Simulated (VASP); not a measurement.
Wanted: the native input for a VASP 6.6.1 run.

- Task: single point
- Functional: RPBE
- Potentials or basis: VASP PAW PBE potentials, release 64 (Mn_pv)
- Cutoff: 520 eV
- k mesh: 17 × 17 × 17
- Occupations: fermi-dirac, width 0.1 eV
- Spin: no spin polarisation
- Dipole correction: no
- Further INCAR settings: ALGO = Normal; EDIFF = 1e-06; NBANDS = 12

The structure of Mn lies in POSCAR:

```
Mn
1.0
    0.0000000000      1.7638406763      1.7638406763
    1.7638406763      0.0000000000      1.7638406763
    1.7638406763      1.7638406763      0.0000000000
Mn
1
Direct
    0.0000000000      0.0000000000      0.0000000000
```

The input as run:

INCAR

```
ALGO = Normal ; EDIFF = 1E-6
ENCUT = 520 ; GGA = RP
ISIF = 2 ; ISMEAR = -1
LASPH = T ; LCHARG = F
LREAL = F ; LWAVE = F
NBANDS = 12 ; NELM = 100
PREC = Accurate ; SIGMA = 0.1
```

KPOINTS

```
k-points
0
Gamma
  17 17 17
```

Potentials or basis: VASP PAW PBE potentials, release 64 (Mn_pv).

Launch:

```sh
$ cat potpaw_PBE.64/Mn_pv/POTCAR > POTCAR
$ mpirun -np 1 vasp_std > vasp.out
```

It gave:

```json
{"Pressure": "0.2 GPa"}
```

Caveat: the PAW data sets were made with another functional, which shifts forces and pressure a little; the run has no spin polarisation.

Wall time 16 s on 1 thread of AMD EPYC 7R13 Processor (Zen 3), with other jobs on the host, peak memory 0.11 GiB.
